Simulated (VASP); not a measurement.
# GaBi2Sb3S (P4/mmm) in VASP: single point with PBE

Aim: the single point of GaBi2Sb3S with PBE.

Program: VASP 6.6.1. These are calculated values, not measurements. Logs are shortened: lines on timing, memory, paths and dates and some standing lists are left out, and cuts for length are marked.

**1. The cell of the first run**

The structure is tetragonal, space group P4/mmm (No. 123). The conventional cell has a = 5.472 Å, b = 5.472 Å, c = 8.089 Å, α = 90.00°, β = 90.00°, γ = 90.00°. Ga (site symmetry 4/mmm) has 4 Bi at 2.74 Å within 3.6 Å. Sb (site symmetry 4mm) has 1 S at 2.68 Å and 1 Sb at 2.72 Å within 3.5 Å. Sb (site symmetry 4/mmm) has 2 Ga at 4.04 Å and 12 Sb at 4.10 to 5.47 Å and 8 Bi at 4.88 Å and 8 S at 5.60 Å within 5.6 Å. Bi (site symmetry mmm) has 2 Ga at 2.74 Å and 2 S at 2.74 Å within 3.6 Å. S (site symmetry 4/mmm) has 2 Sb at 2.68 Å and 4 Bi at 2.74 Å within 3.5 Å.

The cell was generated, and may not be a known phase.

**2. Single point, PBE**

INCAR reads:

```
SYSTEM = GaBi2Sb3S
PREC = Accurate
ENCUT = 500
EDIFF = 1E-6
ISMEAR = 0
SIGMA = 0.15
LREAL = .False.
LASPH = .True.
NELM = 120
ALGO = Normal
ISIF = 2
LWAVE = .False.
LCHARG = .True.
GGA = PE
LELF = .True.
LVHAR = .True.
NBANDS = 41
GGA_COMPAT = .False.
```

KPOINTS reads:

```
Automatic mesh
0
Gamma
  3 3 2
  0 0 0
```

POSCAR reads:

```
GaBi2Sb3S
1.0
    5.4716958837      0.0000000000      0.0000000000
    0.0000000000      5.4716958837      0.0000000000
    0.0000000000      0.0000000000      8.0890935319
Ga Sb Bi S
1 3 2 1
Direct
    0.0000000000      0.0000000000      0.0000000000
    0.5000000000      0.5000000000      0.6682394266
    0.5000000000      0.5000000000      0.3317605734
    0.0000000000      0.0000000000      0.5000000000
    0.5000000000      0.0000000000      0.0000000000
    0.0000000000      0.5000000000      0.0000000000
    0.5000000000      0.5000000000      0.0000000000
```

Potentials or basis: VASP PAW PBE potentials, release 64 (Ga_d, Sb, Bi_d, S).

Command:

```
$ cat potpaw_PBE.64/Ga_d/POTCAR potpaw_PBE.64/Sb/POTCAR potpaw_PBE.64/Bi_d/POTCAR potpaw_PBE.64/S/POTCAR > POTCAR
$ mpirun -np 1 vasp_std > vasp.out
```

OUTCAR:

```text
SYSTEM = GaBi2Sb3S
   PREC = Accurate
   ENCUT = 500
   EDIFF = 1E-6
   ISMEAR = 0
   LREAL = .False.
   LASPH = .True.
   NELM = 120
   ISIF = 2
   GGA = PE

 ion  position               nearest neighbor table
   1  0.000  0.000  0.000-   5 2.74   6 2.74   6 2.74   5 2.74
   2  0.500  0.500  0.668-   7 2.68   3 2.72   6 3.83   5 3.83   5 3.83   6 3.83
   3  0.500  0.500  0.332-   7 2.68   2 2.72   6 3.83   5 3.83   5 3.83   6 3.83
   4  0.000  0.000  0.500-
   5  0.500  0.000  0.000-   1 2.74   7 2.74   7 2.74   1 2.74   2 3.83   3 3.83   3 3.83   2 3.83
                             6 3.87   6 3.87   6 3.87   6 3.87
   6  0.000  0.500  0.000-   1 2.74   7 2.74   1 2.74   7 2.74   3 3.83   2 3.83   3 3.83   2 3.83
                             5 3.87   5 3.87   5 3.87   5 3.87
   7  0.500  0.500  0.000-   2 2.68   3 2.68   5 2.74   6 2.74   5 2.74   6 2.74

  LATTYP: Found a simple tetragonal cell.
 ALAT       =     5.4716958837
 C/A-ratio  =     1.4783521789

  Lattice vectors:

 A1 = (   5.4716958837,   0.0000000000,   0.0000000000)
 A2 = (   0.0000000000,   5.4716958837,   0.0000000000)
 A3 = (   0.0000000000,   0.0000000000,   8.0890935319)

Analysis of symmetry for initial positions (statically):
=====================================================================
 Subroutine PRICEL returns:
 Original cell was already a primitive cell.

 Routine SETGRP: Setting up the symmetry group for a
 simple tetragonal supercell.

 Subroutine GETGRP returns: Found 16 space group operations
 (whereof 16 operations were pure point group operations)
 out of a pool of 16 trial point group operations.

The static configuration has the point symmetry D_4h.

Analysis of symmetry for dynamics (positions and initial velocities):
=====================================================================
 Subroutine PRICEL returns:
 Original cell was already a primitive cell.

 Routine SETGRP: Setting up the symmetry group for a
 simple tetragonal supercell.

 Subroutine GETGRP returns: Found 16 space group operations
 (whereof 16 operations were pure point group operations)
 out of a pool of 16 trial point group operations.

The dynamic configuration has the point symmetry D_4h.

 Subroutine INISYM returns: Found 16 space group operations
 (whereof 16 operations are pure point group operations),
 and found     1 'primitive' translations

----------------------------------------------------------------------------------------

                                     Primitive cell

  volume of cell :     242.1831

[... 86 lines left out ...]
   ISYM   =      2    0-nonsym 1-usesym 2-fastsym
   POTIM  = 0.5000    time-step for ionic-motion
   TEBEG  =    0.0;   TEEND  =   0.0 temperature during run
   PSTRESS=    0.0 pullay stress
   NELECT =      64.0000    total number of electrons
   NUPDOWN=      -1.0000    fix difference up-down
   EMIN   =  10.00;   EMAX   =-10.00  energy-range for DOS
   EFERMI =   0.00;   METHOD = LEGACY
   ISMEAR =     0;   SIGMA  =   0.15  broadening in eV -4-tet -1-fermi 0-gaus
   EFERMI_NEDOS =   21; number of points for ismear=-14 and -15
   IALGO  =     38    algorithm
   IMIX   =      4    mixing-type and parameters
     AMIX     =   0.40;   BMIX     =  1.00
     AMIX_MAG =   1.60;   BMIX_MAG =  1.00
  volume/ion in A,a.u.               =      34.60       233.48
  Fermi-wavevector in a.u.,A,eV,Ry     =   1.050558  1.985268 15.016385  1.103673
  Thomas-Fermi vector in A             =   2.185566
   LORBIT       =      0    0 simple, 1 ext, 2 COOP (PROOUT), +10 PAW based schemes
   GGA     = PE    functional components
   LHFCALC =     F    Hartree Fock is set to
   AEXX    =    0.0000 exact exchange contribution
   IVDW    =     0    specifies the selected vdW correction
   LEPSILON=     F    determine dielectric tensor
   LRPA    =     F    only Hartree local field effects (RPA)
 non-spin polarized calculation
 Gauss-broadening in eV      SIGMA  =   0.15
  energy-cutoff  :      500.00
  volume of cell :      242.18
 maximum number of plane-waves:      6166
 NGX is ok and might be reduce to    40

 number of electron      64.0000002 magnetization

 Free energy of the ion-electron system (eV)
  ---------------------------------------------------
  ext. energy  EPLUGINS =         0.00000000
  ---------------------------------------------------
  free energy    TOTEN  =       -22.34804898 eV

  energy without entropy =      -22.26462402  energy(sigma->0) =      -22.30633650

 E-fermi :   4.6698     XC(G=0):  -8.7909

 val. band max:        4.6343177130   @ k =   0.3333   0.0000   0.5000
 cond. band min:       4.7565672474   @ k =   0.3333   0.0000   0.0000
 fundamental gap:      0.1222495344
 Fermi energy:         4.6698098888

 k-point     1 :       0.0000    0.0000    0.0000
  band No.  band energies     occupation
      1     -18.8568      2.00000
      2     -18.7745      2.00000
      3     -18.7676      2.00000
      4     -18.6751      2.00000
      5     -18.6292      2.00000
      6     -18.6292      2.00000
[... 253 lines left out ...]
     40       6.1583      0.00000
     41       8.1529      0.00000

------------------------ aborting loop because EDIFF is reached ----------------------------------------

  FORCE on cell =-STRESS in cart. coord.  units (eV):
  Direction    XX          YY          ZZ          XY          YZ          ZX
  --------------------------------------------------------------------------------------
  -------------------------------------------------------------------------------------
  Total        0.4840672      0.4840672      0.2781583      0.0000000      0.0000000      0.0000000
  in kB        3.2023775      3.2023775      1.8401741      0.0000000      0.0000000      0.0000000
  external PRESSURE =       2.7483097 kB  Pullay stress =       0.0000000 kB

 VOLUME and BASIS-vectors are now :
 -----------------------------------------------------------------------------
  energy-cutoff  :      500.00
  volume of cell :      242.18
      direct lattice vectors                 reciprocal lattice vectors
     5.471695884  0.000000000  0.000000000     0.182758695  0.000000000  0.000000000
     0.000000000  5.471695884  0.000000000     0.000000000  0.182758695  0.000000000
     0.000000000  0.000000000  8.089093532     0.000000000  0.000000000  0.123623246

 POSITION                                       TOTAL-FORCE (eV/Angst)
 -----------------------------------------------------------------------------------
      0.00000      0.00000      0.00000         0.000000     -0.000000      0.000000
      2.73585      2.73585      5.40545         0.000000     -0.000000      0.090585
      2.73585      2.73585      2.68364         0.000000      0.000000     -0.090585
      0.00000      0.00000      4.04455         0.000000     -0.000000      0.000000
      2.73585      0.00000      0.00000         0.000000     -0.000000      0.000000
      0.00000      2.73585      0.00000         0.000000     -0.000000      0.000000
      2.73585      2.73585      0.00000         0.000000     -0.000000      0.000000
 -----------------------------------------------------------------------------------
    total drift:                                0.000000      0.000000     -0.000000

  FREE ENERGIE OF THE ION-ELECTRON SYSTEM (eV)
  ---------------------------------------------------
  free  energy   TOTEN  =       -22.3480489846 eV

  energy  without entropy=      -22.2646240232  energy(sigma->0) =      -22.30633650
```

OSZICAR:

```text
N       E                     dE             d eps       ncg     rms          rms(c)
DAV:   1     0.607188028187E+03    0.60719E+03   -0.28048E+04   524   0.158E+03
DAV:   2     0.565352530337E+02   -0.55065E+03   -0.53450E+03   508   0.412E+02
DAV:   3    -0.179306574206E+02   -0.74466E+02   -0.70699E+02   623   0.159E+02
DAV:   4    -0.222937509343E+02   -0.43631E+01   -0.42937E+01   549   0.409E+01
DAV:   5    -0.225009673014E+02   -0.20722E+00   -0.20687E+00   752   0.863E+00    0.914E+00
DAV:   6    -0.223783507043E+02    0.12262E+00   -0.19233E-01   677   0.421E+00    0.582E+00
DAV:   7    -0.223556461720E+02    0.22705E-01   -0.18742E-01   672   0.292E+00    0.668E-01
DAV:   8    -0.223508608804E+02    0.47853E-02   -0.59205E-02   551   0.130E+00    0.356E-01
DAV:   9    -0.223478345606E+02    0.30263E-02   -0.10737E-02   696   0.382E-01    0.169E-01
DAV:  10    -0.223479982000E+02   -0.16364E-03   -0.10304E-03   599   0.209E-01    0.766E-02
DAV:  11    -0.223480327724E+02   -0.34572E-04   -0.94325E-05   696   0.633E-02    0.217E-02
DAV:  12    -0.223480480605E+02   -0.15288E-04   -0.31942E-05   582   0.274E-02    0.520E-03
DAV:  13    -0.223480489846E+02   -0.92416E-06   -0.29660E-06   496   0.110E-02
   1 F= -.22348049E+02 E0= -.22306337E+02  d E =-.834250E-01
```

stdout:

```text
POSCAR found type information on POSCAR GaSbBiS
 POSCAR found :  4 types and       7 ions
 scaLAPACK will be used
 LDA part: xc-table for (Slater+PW92), standard interpolation
 POSCAR, INCAR and KPOINTS ok, starting setup
 FFT: planning ... GRIDC
 FFT: planning ... GRID_SOFT
 FFT: planning ... GRID
 WAVECAR not read
 entering main loop
```

Wall time 62 s (1 thread of Intel Xeon (Emerald Rapids), shared host); peak memory 0.33 GiB.

What came out:

```
Free energy            : -22.3480 eV
Pressure               : 0.3 GPa
Largest force          : 0.091 eV/Å
Band gap on the k mesh : zero (bands 32 and 33 overlap by 0.33 eV)
```

Forces in eV/Å, atoms in the order of the input:
```
Ga   0.000  0.000  0.000
Sb   0.000  0.000  0.091
Sb   0.000  0.000 -0.091
Sb   0.000  0.000  0.000
Bi   0.000  0.000  0.000
Bi   0.000  0.000  0.000
S    0.000  0.000  0.000
```

Levels at points of the mesh, in eV from the Fermi level:
| k point | band 29 | band 30 | band 31 | band 32 | band 33 | band 34 | band 35 | band 36 |
| --- | --- | --- | --- | --- | --- | --- | --- | --- |
| (0.00, 0.00, 0.00) | -1.98 | -1.84 | -1.84 | -0.20 | -0.20 | -0.20 | 0.56 | 0.97 |
| (0.00, 0.00, 0.50) | -2.12 | -1.63 | -0.35 | -0.27 | 0.58 | 0.58 | 0.76 | 0.76 |

Caveat: the k points lie up to 0.39 Å⁻¹ apart; spin-orbit coupling is left out, which moves the levels of the heavy elements.

The gap in the log of VASP goes by the Fermi energy; the results here count the filled bands.